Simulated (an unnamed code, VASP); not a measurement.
## AgCl in VASP and in the unnamed code

```
Ag Cl
1.0
     3.91668    0.00000    0.19365
     0.00000    3.79812    0.00000
    -0.27301    0.00000    5.53753
Ag Cl
2 2
Direct
  0.25005 0.25000 0.25000
  0.74995 0.75000 0.75000
  0.75004 0.75000 0.25000
  0.24996 0.25000 0.75000
```

Change from the starting cell: uniaxial_y strain -3.1%.

Alike in both runs: task single point; functional r2SCAN; k mesh 6 × 6 × 6; no spin polarisation.

```csv
,VASP,unnamed code
version,VASP 6.6.1,unnamed code
potentials or method,"VASP PAW PBE potentials, release 64 (Ag, Cl)","plane waves, PAW"
plane-wave cutoff (eV),520,500
occupations,"gaussian, width 0.01 eV",fixed
valence electrons in the cell,36,52
```

|  | VASP | unnamed code | unnamed code less VASP |
| --- | --- | --- | --- |
| gap on the k mesh at the Fermi level (eV) | 1.34 | 1.39 | +0.054 |
| pressure (GPa) | 1.7 | 1.8 | +0.07 |
| traceless stress, the component that is largest in VASP (GPa) | -0.43 | -0.43 | -0.004 |

VASP's potentials were made for PBE, not for r2SCAN. VASP's potentials hold 36 valence electrons a cell and the unnamed code's 52, so a difference there can come from the potentials and not from the codes.

Cost of the runs:

- unnamed code: 14 s of wall time on 4 threads of an Arm Neoverse N1, started by `dft run input.yaml --threads 4 --pin off --max-ram 3686MiB --backend cpu --events-out ev --progress --plain --runs-dir out`.

Each time is that of a single run on a shared host, so it is rough. A time includes anything else that the run computed. The unnamed code was a development build. These times show the scale of the cost.
